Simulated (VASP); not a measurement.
Wanted: the native input for a VASP 6.6.1 run.

- Task: single point
- Functional: PBE
- Dispersion: D3(BJ)
- Potentials or basis: VASP PAW PBE potentials, release 64 (Ge_d, Se)
- Cutoff: 410 eV
- k mesh: 15 × 15 × 1
- Occupations: gaussian, width 0.1 eV
- Spin: no spin polarisation
- Dipole correction: yes
- Further INCAR settings: ALGO = Normal; EDIFF = 1e-06; NBANDS = 20; NELMDL = -8

The structure of GeSe2 lies in POSCAR:

```
GeSe2
1.0
    3.3980000000      0.0000000000      0.0000000000
   -1.6990000000      2.9427543221      0.0000000000
    0.0000000000      0.0000000000     32.0000000000
Ge Se
1 2
Direct
    0.0000000000      0.0000000000      0.5000000000
    0.3333333333      0.6666666667      0.5474375000
    0.6666666667      0.3333333333      0.4525625000
```

One way to write it, as run:

INCAR

```
  PREC = Accurate
  ENCUT = 410
  EDIFF = 1E-6
  ISMEAR = 0
  SIGMA = 0.1
  LREAL = False
  LASPH = True
  NELM = 120
  ALGO = Normal
  ISIF = 2
  LWAVE = False
  LCHARG = True
  LDIPOL = True
  IDIPOL = 3
  DIPOL = 0.5 0.5 0.500
  GGA = PE
  IVDW = 12
  LELF = True
  LVHAR = True
  LVACPOTAV = True
  NBANDS = 20
  GGA_COMPAT = False
  NELMDL = -8
```

KPOINTS

```
regular mesh
0
Gamma
  15 15 1
```

Potentials or basis: VASP PAW PBE potentials, release 64 (Ge_d, Se).

Command:

```sh
$ cat potpaw_PBE.64/Ge_d/POTCAR potpaw_PBE.64/Se/POTCAR > POTCAR
$ mpirun -np 1 vasp_std > vasp.out
```

It gave:

```json
{"Largest force": "0.696 eV/Å", "Band gap on the k mesh": "zero (bands 13 and 14 overlap by 0.27 eV)", "Dispersion energy per atom": "-0.284 eV", "Work function of the upper face": "5.00 eV", "Work function of the lower face": "5.00 eV"}
```

Wall time 4.8 min on 1 thread of Intel Xeon 8481C (shared host), peak memory 0.4 GiB.
